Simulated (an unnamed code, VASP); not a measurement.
Two plane-wave programs on Sc3BN4

The input POSCAR:

```
Sc3BN4
1.0
    3.3877187469      0.0000000000      0.0000000000
   -1.6938593734      2.9338504957      0.0000000000
    0.0000000000      0.0000000000     10.0908472081
B Sc N
1 3 4
Direct
    0.3333333333      0.6666666667      0.0222224806
    0.3333333333      0.6666666667      0.4894999732
    0.6666666667      0.3333333333      0.2137455453
    0.6666666667      0.3333333333      0.7660777388
    0.3333333333      0.6666666667      0.1628560514
    0.3333333333      0.6666666667      0.6969516159
    0.6666666667      0.3333333333      0.4225837914
    0.6666666667      0.3333333333      0.9760628034
```

The input INCAR.step1:

```
SYSTEM = Sc3BN4
PREC = Accurate
ENCUT = 520
EDIFF = 1E-5
ISMEAR = 0
SIGMA = 0.01
LREAL = .False.
LASPH = .True.
NELM = 100
ALGO = Normal
ISIF = 2
LWAVE = .True.
LCHARG = .False.
NBANDS = 38
GGA = PE
KPAR = 4
```

File INCAR.step2:

```
SYSTEM = Sc3BN4
PREC = Accurate
ENCUT = 520
EDIFF = 1E-6
ISMEAR = 0
SIGMA = 0.01
LREAL = .False.
LASPH = .True.
NELM = 100
ALGO = Normal
ISIF = 2
LWAVE = .False.
LCHARG = .False.
GGA = PE
LHFCALC = .True.
AEXX = 0.25
PRECFOCK = Fast
NBANDS = 38
ISTART = 1
KPAR = 4
```

Contents of KPOINTS:

```
Automatic mesh
0
Gamma
  6 6 2
  0 0 0
```

Input for the unnamed code:

```yaml
crystal:
  lattice:
    - [3.3877187469, 0.0, 0.0]
    - [-1.6938593734, 2.9338504957, 0.0]
    - [0.0, 0.0, 10.0908472081]
  atoms:
    - { symbol: B, position: [0.3333333333, 0.6666666667, 0.0222224806] }
    - { symbol: Sc, position: [0.3333333333, 0.6666666667, 0.4894999732] }
    - { symbol: Sc, position: [0.6666666667, 0.3333333333, 0.2137455453] }
    - { symbol: Sc, position: [0.6666666667, 0.3333333333, 0.7660777388] }
    - { symbol: "N", position: [0.3333333333, 0.6666666667, 0.1628560514] }
    - { symbol: "N", position: [0.3333333333, 0.6666666667, 0.6969516159] }
    - { symbol: "N", position: [0.6666666667, 0.3333333333, 0.4225837914] }
    - { symbol: "N", position: [0.6666666667, 0.3333333333, 0.9760628034] }
kpoints:
  mp_grid: { grid: [6, 6, 2] }
  band_path:
    path:
      - [0.0, 0.0, 0.0]
      - [0.5, 0.0, 0.0]
      - [0.3333333333, 0.3333333333, 0.0]
      - [0.0, 0.0, 0.5]
      - [0.5, 0.0, 0.5]
      - [0.3333333333, 0.3333333333, 0.5]
    npoints: 1
hamiltonian:
  xc: pbe0
scf:
  occupations: { method: fixed }
  n_extra_bands: 6
output:
  forces: true
  stress: true
  eigenvalues: true
```

Alike in both runs: task single point; functional PBE0; k mesh 6 × 6 × 2; no spin polarisation.

```csv
,VASP,unnamed code
version,VASP 6.6.1,unnamed code
potentials or method,"VASP PAW PBE potentials, release 64 (B, Sc_sv, N)","plane waves, PAW"
plane-wave cutoff (eV),520,420
occupations,"gaussian, width 0.01 eV",fixed
valence electrons in the cell,56,56
```

The unnamed code gave:

```
gap on the k mesh at the Fermi level (eV)                     : 3.56
pressure (GPa)                                                : -1.4
traceless stress, the component that is largest in VASP (GPa) : 0.22
rms of the force components (eV/Å)                            : 0.023
```

**Question.** What did VASP give for the same quantities?

**Answer.** gap on the k mesh at the Fermi level (eV): 3.58; pressure (GPa): -0.4; traceless stress, the component that is largest in VASP (GPa): 0.27; rms of the force components (eV/Å): 0.019.

Atom by atom the forces differ by 0.017 eV/Å (rms over components). The unnamed code's warnings: stress exchange threshold loose, stress scf threshold loose.

Time and hardware:

- unnamed code: 39 s of wall time on 4 threads of an AMD EPYC 9B45 (Zen 5), started by `dft run input.yaml --threads 4 --pin off --max-ram 6451MiB --backend cpu --events-out ev --progress --plain --runs-dir out`.

Each time is that of a single run on a host shared with other jobs, which can slow it. A run may also have computed things that aren't shown. The unnamed code was a development build. These times show the scale of the cost.
